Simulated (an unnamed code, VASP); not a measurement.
**One calculation of Cs3CdBrF4, two programs**

```
Cs Cd F Br
1.0
    -4.82907    4.82907    7.98558
     4.82907   -4.82907    7.98558
     4.82907    4.82907   -7.98558
Cs Cd F Br
6 2 8 2
Direct
  0.14544 0.64544 0.79087
  0.85456 0.35456 0.20913
  0.64544 0.85456 0.50000
  0.35456 0.14544 0.50000
  0.75000 0.75000 0.00000
  0.25000 0.25000 0.00000
  0.25000 0.75000 0.50000
  0.75000 0.25000 0.50000
  0.76539 0.26539 0.72307
  0.54232 0.04232 0.27693
  0.26539 0.54232 0.50000
  0.04232 0.76539 0.50000
  0.23461 0.73461 0.27693
  0.45768 0.95768 0.72307
  0.73461 0.45768 0.50000
  0.95768 0.23461 0.50000
  0.00000 0.00000 0.00000
  0.50000 0.50000 0.00000
```

Alike in both runs: functional PBE; k mesh 3 × 3 × 3; occupations fermi-dirac, width 0.02 eV; no spin polarisation.

The unnamed code relaxed the structure, and its values are those at the end. VASP's run is a single point on that final structure, the one shown.

```csv
,VASP,unnamed code
version,VASP 6.6.1,unnamed code
potentials or method,"VASP PAW PBE potentials, release 64 (Cs_sv, Cd, F, Br)","plane-wave PAW, scalar-relativistic"
plane-wave cutoff (eV),520,420
valence electrons in the cell,148,164
```

|  | VASP | unnamed code | unnamed code less VASP |
| --- | --- | --- | --- |
| gap on the k mesh at the Fermi level (eV) | 3.39 | 3.40 | +0.012 |
| pressure (GPa) | -1.6 | -1.7 | -0.07 |
| rms of the force components (eV/Å) | 0.041 | 0.002 | -0.0395 |

With one functional, cell and mesh, what is left measures potentials, basis and numerics. VASP's potentials hold 148 valence electrons a cell and the unnamed code's 164, so a difference there can come from the potentials and not from the codes. The unnamed code's warnings: stress scf threshold loose.

Neither program's run includes spin-orbit coupling.

How long it took:

- unnamed code: 126 s of wall time on 2 threads of an Arm Neoverse V1, started by `dft run input.yaml --threads 2 --pin off --max-ram 5120MiB --backend cpu --events-out ev --progress --plain --runs-dir out`.

Each time is that of a single run on a host shared with other jobs, which can slow it. The unnamed code's time covers its whole relaxation, of 8 steps. The unnamed code was a development build. These times show the scale of the cost.
